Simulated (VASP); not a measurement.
Set up this calculation in VASP 6.6.1, as the native input.

* Task: single point
* Functional: LDA
* Potentials or basis: VASP PAW LDA potentials, release 64 (Zn, O)
* Cutoff: 520 eV
* k mesh: 21 × 21 × 12
* Occupations: gaussian, width 0.02 eV
* Spin: no spin polarisation
* Dipole correction: no
* Further INCAR settings: ALGO = Normal; EDIFF = 1e-06; NBANDS = 26

The structure of ZnO lies in POSCAR:

```
ZnO
1.0
    3.1871106320      0.0000000000      0.0000000000
   -1.5935553160      2.7601187720      0.0000000000
    0.0000000000      0.0000000000      5.1524904367
Zn O
2 2
Direct
    0.3333333333      0.6666666667      0.5002883120
    0.6666666667      0.3333333333      0.0002883120
    0.6666666667      0.3333333333      0.3787216880
    0.3333333333      0.6666666667      0.8787216880
```

The input as run:

INCAR

```
SYSTEM = ZnO
PREC = Accurate
ENCUT = 520
EDIFF = 1E-6
ISMEAR = 0
SIGMA = 0.02
LREAL = .FALSE.
LASPH = .TRUE.
NELM = 100
ALGO = Normal
ISIF = 2
LWAVE = .FALSE.
LCHARG = .TRUE.
GGA = CA
LELF = .TRUE.
LVHAR = .TRUE.
NBANDS = 26
```

KPOINTS

```
Automatic mesh
0
G
  21 21 12
  0 0 0
```

Potentials or basis: VASP PAW LDA potentials, release 64 (Zn, O).

Command:

```sh
$ cat potpaw_LDA.64/Zn/POTCAR potpaw_LDA.64/O/POTCAR > POTCAR
$ mpirun -np 1 vasp_std > vasp.out
```

It gave:

```json
{
 "Pressure": "1.1 GPa",
 "Band gap on the k mesh": "0.81 eV"
}
```

It took 5.2 min on 1 thread of Intel(R) Xeon(R) Platinum 8375C CPU @ 2.90GHz (Ice Lake), on a shared host, peak memory 0.4 GiB.
